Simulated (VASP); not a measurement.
# TaAs (I4_1md) in VASP: further runs

Runs on TaAs. Level: PBEsol+U. Tasks: single point.

All numbers are computed with VASP 6.6.1; they aren't measurements. Logs are shortened: lines on timing, memory, paths and dates and some standing lists are left out, and cuts for length are marked.

## (1) The cell of the first run

It takes space group I4_1md (No. 109, tetragonal). The conventional cell has a = 3.444 Å, b = 3.444 Å, c = 11.736 Å, α = 90.00°, β = 90.00°, γ = 90.00°. Within 3.4 Å of Ta (site symmetry 2mm) lie 6 As at 2.61 to 2.62 Å. Within 3.4 Å of As (site symmetry 2mm) lie 6 Ta at 2.61 to 2.62 Å.

## (2) Single point, PBEsol+U

Input file INCAR:

```
PREC = Accurate
ENCUT = 520
EDIFF = 1E-6
ISMEAR = -1
SIGMA = 0.05
LREAL = F
LASPH = T
NELM = 150
ALGO = Normal
ISIF = 2
LWAVE = F
LCHARG = T
LMAXMIX = 4
LDAU = T
LDAUTYPE = 2
LDAUL = 2 -1
LDAUU = 1 0
LDAUJ = 0 0
LDAUPRINT = 1
GGA = PS
LELF = T
LVHAR = T
NBANDS = 24
```

Input file KPOINTS:

```
regular mesh
0
Gamma
  11 11 11
```

Input file POSCAR:

```
TaAs
1.0
   -1.7218133622      1.7218133622      5.8679415361
    1.7218133622     -1.7218133622      5.8679415361
    1.7218133622      1.7218133622     -5.8679415361
Ta As
2 2
Direct
    0.4999673000      0.4999673000      0.0000000000
    0.2499673000      0.7499673000      0.5000000000
    0.0826321200      0.0826321200      0.0000000000
    0.8326321200      0.3326321200      0.5000000000
```

Potentials or basis: VASP PAW PBE potentials, release 64 (Ta_pv, As).

Run with:

```bash
$ cat potpaw_PBE.64/Ta_pv/POTCAR potpaw_PBE.64/As/POTCAR > POTCAR
$ mpirun -np 1 vasp_std > vasp.out
```

OUTCAR:

```text
PREC = Accurate
   ENCUT = 520
   EDIFF = 1E-6
   ISMEAR = -1
   LREAL = F
   LASPH = T
   NELM = 150
   ISIF = 2
   GGA = PS

 ion  position               nearest neighbor table
   1  0.500  0.500  0.000-   4 2.61   4 2.61   3 2.62   3 2.62   3 2.62   3 2.62   2 3.40   2 3.40
                             2 3.40   2 3.40
   2  0.250  0.750  0.500-   3 2.61   3 2.61   4 2.62   4 2.62   4 2.62   4 2.62   1 3.40   1 3.40
                             1 3.40   1 3.40
   3  0.083  0.083  0.000-   2 2.61   2 2.61   1 2.62   1 2.62   1 2.62   1 2.62
   4  0.833  0.333  0.500-   1 2.61   1 2.61   2 2.62   2 2.62   2 2.62   2 2.62

  LATTYP: Found a body centered tetragonal cell.
 ALAT       =     3.4436267244
 C/A-ratio  =     3.4080009279

  Lattice vectors:

 A1 = (  -1.7218133622,   1.7218133622,   5.8679415361)
 A2 = (   1.7218133622,  -1.7218133622,   5.8679415361)
 A3 = (   1.7218133622,   1.7218133622,  -5.8679415361)

Analysis of symmetry for initial positions (statically):
=====================================================================
 Subroutine PRICEL returns:
 Original cell was already a primitive cell.

 Routine SETGRP: Setting up the symmetry group for a
 body centered tetragonal supercell.

 Subroutine GETGRP returns: Found  8 space group operations
 (whereof  4 operations were pure point group operations)
 out of a pool of 16 trial point group operations.

The static configuration has the point symmetry C_2v.
 The point group associated with its full space group is C_4v.

Analysis of symmetry for dynamics (positions and initial velocities):
=====================================================================
 Subroutine PRICEL returns:
 Original cell was already a primitive cell.

 Routine SETGRP: Setting up the symmetry group for a
 body centered tetragonal supercell.

 Subroutine GETGRP returns: Found  8 space group operations
 (whereof  4 operations were pure point group operations)
 out of a pool of 16 trial point group operations.

The dynamic configuration has the point symmetry C_2v.
 The point group associated with its full space group is C_4v.

 Subroutine INISYM returns: Found  8 space group operations
 (whereof  4 operations are pure point group operations),
 and found     1 'primitive' translations

----------------------------------------------------------------------------------------

                                     Primitive cell

  volume of cell :      69.5854

  direct lattice vectors                    reciprocal lattice vectors
    -1.721813362  1.721813362  5.867941536     0.000000000  0.290391520  0.085208756
     1.721813362 -1.721813362  5.867941536     0.290391520  0.000000000  0.085208756
     1.721813362  1.721813362 -5.867941536     0.290391520  0.290391520  0.000000000

  length of vectors
     6.353111079  6.353111079  6.353111079     0.302634709  0.302634709  0.410675626

  position of ions in fractional coordinates (direct lattice)
     0.499967300  0.499967300  0.000000000
     0.249967300  0.749967300  0.500000000
     0.082632120  0.082632120  0.000000000
     0.832632120  0.332632120  0.500000000

  ion indices of the primitive-cell ions
   primitive index   ion index
                 1           1
                 2           2
                 3           3
                 4           4

----------------------------------------------------------------------------------------

 KPOINTS: regular mesh

Automatic generation of k-mesh.
 Grid dimensions read from file:
 generate k-points for:   11   11   11

 Generating k-lattice:

  Cartesian coordinates                     Fractional coordinates (reciprocal lattice)
[... 94 lines left out ...]
   LRPA    =     F    only Hartree local field effects (RPA)
 non-spin polarized calculation
  energy-cutoff  :      520.00
  volume of cell :       69.59
 maximum number of plane-waves:      1897
   NGX = 23   NGY = 23   NGZ = 23

atom =   1  type =  1  l = 2

 onsite density matrix

spin component  1

  0.2501  0.0000  0.0000  0.0000  0.0000
  0.0000  0.2410  0.0000  0.0000  0.0000
  0.0000  0.0000  0.2459  0.0000  0.0006
  0.0000  0.0000  0.0000  0.2421  0.0000
  0.0000  0.0000  0.0006  0.0000  0.2214

spin component  2

  0.2501  0.0000  0.0000  0.0000  0.0000
  0.0000  0.2410  0.0000  0.0000  0.0000
  0.0000  0.0000  0.2459  0.0000  0.0006
  0.0000  0.0000  0.0000  0.2421  0.0000
  0.0000  0.0000  0.0006  0.0000  0.2214

 occupancies and eigenvectors

  o =  0.2214  v =  0.0000  0.0000 -0.0237  0.0000  0.9997  0.0000  0.0000  0.0000  0.0000  0.0000      0.0000  0.0000  0.0000  0.0000  0.0000  0.0000  0.0000  0.0000  0.0000  0.0000
  o =  0.2214  v =  0.0000  0.0000  0.0000  0.0000  0.0000  0.0000  0.0000 -0.0237  0.0000  0.9997      0.0000  0.0000  0.0000  0.0000  0.0000  0.0000  0.0000  0.0000  0.0000  0.0000
  o =  0.2410  v =  0.0000  0.0000  0.0000  0.0000  0.0000  0.0000  1.0000  0.0000  0.0000  0.0000      0.0000  0.0000  0.0000  0.0000  0.0000  0.0000  0.0000  0.0000  0.0000  0.0000
  o =  0.2410  v =  0.0000  1.0000  0.0000  0.0000  0.0000  0.0000  0.0000  0.0000  0.0000  0.0000      0.0000  0.0000  0.0000  0.0000  0.0000  0.0000  0.0000  0.0000  0.0000  0.0000
  o =  0.2421  v =  0.0000  0.0000  0.0000 -1.0000  0.0000  0.0000  0.0000  0.0000  0.0000  0.0000      0.0000  0.0000  0.0000  0.0000  0.0000  0.0000  0.0000  0.0000  0.0000  0.0000
  o =  0.2421  v =  0.0000  0.0000  0.0000  0.0000  0.0000  0.0000  0.0000  0.0000 -1.0000  0.0000      0.0000  0.0000  0.0000  0.0000  0.0000  0.0000  0.0000  0.0000  0.0000  0.0000
  o =  0.2459  v =  0.0000  0.0000 -0.9997  0.0000 -0.0237  0.0000  0.0000  0.0000  0.0000  0.0000      0.0000  0.0000  0.0000  0.0000  0.0000  0.0000  0.0000  0.0000  0.0000  0.0000
  o =  0.2459  v =  0.0000  0.0000  0.0000  0.0000  0.0000  0.0000  0.0000 -0.9997  0.0000 -0.0237      0.0000  0.0000  0.0000  0.0000  0.0000  0.0000  0.0000  0.0000  0.0000  0.0000
  o =  0.2501  v =  1.0000  0.0000  0.0000  0.0000  0.0000  0.0000  0.0000  0.0000  0.0000  0.0000      0.0000  0.0000  0.0000  0.0000  0.0000  0.0000  0.0000  0.0000  0.0000  0.0000
  o =  0.2501  v =  0.0000  0.0000  0.0000  0.0000  0.0000  1.0000  0.0000  0.0000  0.0000  0.0000      0.0000  0.0000  0.0000  0.0000  0.0000  0.0000  0.0000  0.0000  0.0000  0.0000

atom =   2  type =  1  l = 2

 onsite density matrix

spin component  1

  0.2501  0.0000  0.0000  0.0000  0.0000
  0.0000  0.2421  0.0000  0.0000  0.0000
  0.0000  0.0000  0.2459  0.0000 -0.0006
  0.0000  0.0000  0.0000  0.2410  0.0000
  0.0000  0.0000 -0.0006  0.0000  0.2214

spin component  2

  0.2501  0.0000  0.0000  0.0000  0.0000
  0.0000  0.2421  0.0000  0.0000  0.0000
  0.0000  0.0000  0.2459  0.0000 -0.0006
  0.0000  0.0000  0.0000  0.2410  0.0000
  0.0000  0.0000 -0.0006  0.0000  0.2214

 occupancies and eigenvectors

  o =  0.2214  v =  0.0000  0.0000 -0.0237  0.0000 -0.9997  0.0000  0.0000  0.0000  0.0000  0.0000      0.0000  0.0000  0.0000  0.0000  0.0000  0.0000  0.0000  0.0000  0.0000  0.0000
  o =  0.2214  v =  0.0000  0.0000  0.0000  0.0000  0.0000  0.0000  0.0000 -0.0237  0.0000 -0.9997      0.0000  0.0000  0.0000  0.0000  0.0000  0.0000  0.0000  0.0000  0.0000  0.0000
  o =  0.2410  v =  0.0000  0.0000  0.0000  1.0000  0.0000  0.0000  0.0000  0.0000  0.0000  0.0000      0.0000  0.0000  0.0000  0.0000  0.0000  0.0000  0.0000  0.0000  0.0000  0.0000
  o =  0.2410  v =  0.0000  0.0000  0.0000  0.0000  0.0000  0.0000  0.0000  0.0000  1.0000  0.0000      0.0000  0.0000  0.0000  0.0000  0.0000  0.0000  0.0000  0.0000  0.0000  0.0000
  o =  0.2421  v =  0.0000  0.0000  0.0000  0.0000  0.0000  0.0000  1.0000  0.0000  0.0000  0.0000      0.0000  0.0000  0.0000  0.0000  0.0000  0.0000  0.0000  0.0000  0.0000  0.0000
  o =  0.2421  v =  0.0000  1.0000  0.0000  0.0000  0.0000  0.0000  0.0000  0.0000  0.0000  0.0000      0.0000  0.0000  0.0000  0.0000  0.0000  0.0000  0.0000  0.0000  0.0000  0.0000
  o =  0.2459  v =  0.0000  0.0000 -0.9997  0.0000  0.0237  0.0000  0.0000  0.0000  0.0000  0.0000      0.0000  0.0000  0.0000  0.0000  0.0000  0.0000  0.0000  0.0000  0.0000  0.0000
  o =  0.2459  v =  0.0000  0.0000  0.0000  0.0000  0.0000  0.0000  0.0000 -0.9997  0.0000  0.0237      0.0000  0.0000  0.0000  0.0000  0.0000  0.0000  0.0000  0.0000  0.0000  0.0000
  o =  0.2501  v =  0.0000  0.0000  0.0000  0.0000  0.0000  1.0000  0.0000  0.0000  0.0000  0.0000      0.0000  0.0000  0.0000  0.0000  0.0000  0.0000  0.0000  0.0000  0.0000  0.0000
  o =  0.2501  v =  1.0000  0.0000  0.0000  0.0000  0.0000  0.0000  0.0000  0.0000  0.0000  0.0000      0.0000  0.0000  0.0000  0.0000  0.0000  0.0000  0.0000  0.0000  0.0000  0.0000

 number of electron      32.0000002 magnetization

 Free energy of the ion-electron system (eV)
  ---------------------------------------------------
  ext. energy  EPLUGINS =         0.00000000
  ---------------------------------------------------
  free energy    TOTEN  =       -35.88025260 eV

  energy without entropy =      -35.87563919  energy(sigma->0) =      -35.87794589

 E-fermi :   6.9208     XC(G=0): -12.0168

 val. band max:        6.8808461273   @ k =  -0.2727   0.4545   0.2727
 cond. band min:       6.9339060665   @ k =  -0.1818  -0.4545   0.1818
 fundamental gap:      0.0530599392
 Fermi energy:         6.9207785536

 k-point     1 :       0.0000    0.0000    0.0000
  band No.  band energies     occupation
      1     -28.2453      2.00000
      2     -28.2052      2.00000
      3     -28.2052      2.00000
      4     -28.0571      2.00000
      5     -28.0571      2.00000
      6     -28.0098      2.00000
[... 637 lines left out ...]
     23      10.9515      0.00000
     24      12.3153      0.00000

 [... further k-points ...]

------------------------ aborting loop because EDIFF is reached ----------------------------------------

  FORCE on cell =-STRESS in cart. coord.  units (eV):
  Direction    XX          YY          ZZ          XY          YZ          ZX
  --------------------------------------------------------------------------------------
  -------------------------------------------------------------------------------------
  Total       -0.6097892     -0.6097892     -0.9821639      0.0000000      0.0000000      0.0000000
  in kB      -14.0401708    -14.0401708    -22.6139612      0.0000000      0.0000000      0.0000000
  external PRESSURE =     -16.8981009 kB  Pullay stress =       0.0000000 kB

 VOLUME and BASIS-vectors are now :
 -----------------------------------------------------------------------------
  energy-cutoff  :      520.00
  volume of cell :       69.59
      direct lattice vectors                 reciprocal lattice vectors
    -1.721813362  1.721813362  5.867941536     0.000000000  0.290391520  0.085208756
     1.721813362 -1.721813362  5.867941536     0.290391520  0.000000000  0.085208756
     1.721813362  1.721813362 -5.867941536     0.290391520  0.290391520  0.000000000

 POSITION                                       TOTAL-FORCE (eV/Angst)
 -----------------------------------------------------------------------------------
      0.00000      0.00000      5.86756         0.000000     -0.000000      0.023725
      1.72181      0.00000      2.93359        -0.000000      0.000000      0.023725
      0.00000      0.00000      0.96976        -0.000000     -0.000000     -0.023725
      0.00000      1.72181      3.90373         0.000000      0.000000     -0.023725
 -----------------------------------------------------------------------------------
    total drift:                                0.000000      0.000000      0.000199

  FREE ENERGIE OF THE ION-ELECTRON SYSTEM (eV)
  ---------------------------------------------------
  free  energy   TOTEN  =       -35.8802525971 eV

  energy  without entropy=      -35.8756391881  energy(sigma->0) =      -35.87794589
```

Wall time 13 min (1 thread of Oxide Virtual Turin-like, shared host); peak memory 0.4 GiB.

What came out:

```
Free energy            : -35.8803 eV
Pressure               : -1.7 GPa
Largest force          : 0.024 eV/Å
Band gap on the k mesh : zero (filled and empty bands touch)
```

Forces on the atoms (eV/Å):
```
Ta   0.000  0.000  0.024
Ta   0.000  0.000  0.024
As   0.000  0.000 -0.024
As   0.000  0.000 -0.024
```

Levels at points of the mesh, in eV from the Fermi level:
| k point | band 12 | band 13 | band 14 | band 15 | band 16 | band 17 | band 18 | band 19 | band 20 | band 21 |
| --- | --- | --- | --- | --- | --- | --- | --- | --- | --- | --- |
| (0.00, 0.00, 0.00) | -2.49 | -2.36 | -1.96 | -1.65 | -1.65 | 0.93 | 1.60 | 2.29 | 3.09 | 3.09 |

Eigenvalues of the final occupation matrices:
| site | spin | trace | eigenvalues |
| --- | --- | --- | --- |
| site 1 d | 1 | 1.20 | 0.22 0.24 0.24 0.25 0.25 |
| site 1 d | 2 | 1.20 | 0.22 0.24 0.24 0.25 0.25 |
| site 2 d | 1 | 1.20 | 0.22 0.24 0.24 0.25 0.25 |
| site 2 d | 2 | 1.20 | 0.22 0.24 0.24 0.25 0.25 |

Caveat: the PAW data sets were made with another functional, which shifts forces and pressure a little; spin-orbit coupling is left out, which moves the levels of the heavy elements; U without spin polarisation on a metal has little footing; the U is typed as a test and isn't derived for this compound.

## (3) Single point, PBEsol+U

Input file INCAR:

```
PREC = Accurate
ENCUT = 520
EDIFF = 1E-6
ISMEAR = -1
SIGMA = 0.05
LREAL = False
LASPH = True
NELM = 150
ALGO = Normal
ISIF = 2
LWAVE = False
LCHARG = False
LMAXMIX = 4
LDAU = True
LDAUTYPE = 2
LDAUL = 2 -1
LDAUU = 2 0
LDAUJ = 0 0
LDAUPRINT = 1
GGA = PS
NBANDS = 24
```

Input file KPOINTS:

```
Automatic mesh
0
Gamma
  11 11 11
```

POSCAR is that of step 2.

Potentials or basis: VASP PAW PBE potentials, release 64 (Ta_pv, As).

Run with:

```bash
$ cat potpaw_PBE.64/Ta_pv/POTCAR potpaw_PBE.64/As/POTCAR > POTCAR
$ mpirun -np 1 vasp_std > vasp.out
```

Run time: 11 min. Hardware: 1 thread of Oxide Virtual Turin-like, shared host; peak memory 0.41 GiB.

The run converged. Its results:

```yaml
Free_energy: -34.0679 eV
Pressure: -0.1 GPa
Largest_force: 0.023 eV/Å
Band_gap_on_the_k_mesh: zero (band 16 reaches 7.04 eV, above the bottom of band 17 at 7.03 eV)
```

Forces in eV/Å, atoms in the order of the input:
```
Ta   0.000  0.000  0.023
Ta   0.000  0.000  0.023
As   0.000  0.000 -0.023
As   0.000  0.000 -0.023
```

Stress tensor (GPa, compression positive):
```
 0.22  0.00  0.00
 0.00  0.22  0.00
 0.00  0.00 -0.77
```

Levels at points of the mesh, in eV from the Fermi level:
| k point | band 13 | band 14 | band 15 | band 16 | band 17 | band 18 | band 19 | band 20 |
| --- | --- | --- | --- | --- | --- | --- | --- | --- |
| (0.00, 0.00, 0.00) | -2.38 | -1.98 | -1.70 | -1.70 | 0.95 | 1.62 | 2.26 | 3.07 |

Eigenvalues of the final occupation matrices:
```csv
site,spin,trace,eigenvalues
site 1 d,1,1.18,0.22 0.24 0.24 0.24 0.25
site 1 d,2,1.18,0.22 0.24 0.24 0.24 0.25
site 2 d,1,1.18,0.22 0.24 0.24 0.24 0.25
site 2 d,2,1.18,0.22 0.24 0.24 0.24 0.25
```

Caveat: the PAW data sets were made with another functional, which shifts forces and pressure a little; spin-orbit coupling is left out, which moves the levels of the heavy elements; U without spin polarisation on a metal has little footing; the U is typed as a test and isn't derived for this compound.
